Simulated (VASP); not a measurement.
Input of a VASP 6.6.1 run:

Contents of INCAR:

```
  PREC = Accurate
  ENCUT = 500
  EDIFF = 1E-6
  ISMEAR = 0
  SIGMA = 0.15
  LREAL = F
  LASPH = T
  NELM = 120
  ALGO = Normal
  ISIF = 2
  LWAVE = F
  LCHARG = F
  GGA = PE
  NBANDS = 46
  GGA_COMPAT = F
```

The input KPOINTS:

```
Automatic mesh
0
Gamma
  3 3 2
```

The input POSCAR:

```
Ga2SiS
1.0
    5.3096464739      0.0000000000      0.0000000000
   -2.6548232369      4.5982887315      0.0000000000
    0.0000000000      0.0000000000      6.8683861628
Ga Si S
4 2 2
Direct
    0.5000000000      0.0000000000      0.5000000000
    0.0000000000      0.5000000000      0.5000000000
    0.5000000000      0.5000000000      0.5000000000
    0.0000000000      0.0000000000      0.0000000000
    0.0000000000      0.0000000000      0.6580733083
    0.0000000000      0.0000000000      0.3419266917
    0.3333333333      0.6666666667      0.0000000000
    0.6666666667      0.3333333333      0.0000000000
```

Potentials or basis: VASP PAW PBE potentials, release 64 (Ga_d, Si, S).

Command:

```console
$ cat potpaw_PBE.64/Ga_d/POTCAR potpaw_PBE.64/Si/POTCAR potpaw_PBE.64/S/POTCAR > POTCAR
$ mpirun -np 1 vasp_std > vasp.out
```

Question: Predict the band gap on the k mesh.

Answer: Zero (bands 36 and 37 overlap by 1.56 eV).

Question: Estimate the largest force.

Answer: 0.072 eV/Å.

Question: Predict the pressure.

Answer: 0.2 GPa.

Stress tensor (GPa, compression positive):
```
0.10 0.00 0.00
0.00 0.10 0.00
0.00 0.00 0.54
```

Caveat: the k points lie up to 0.46 Å⁻¹ apart, too coarse for converged energies and pressures of a metal.

The PBE single point behind this (8 atoms in its input) took 44 s of wall time on one MPI rank of Intel Xeon 8481C. The host was shared with other jobs.
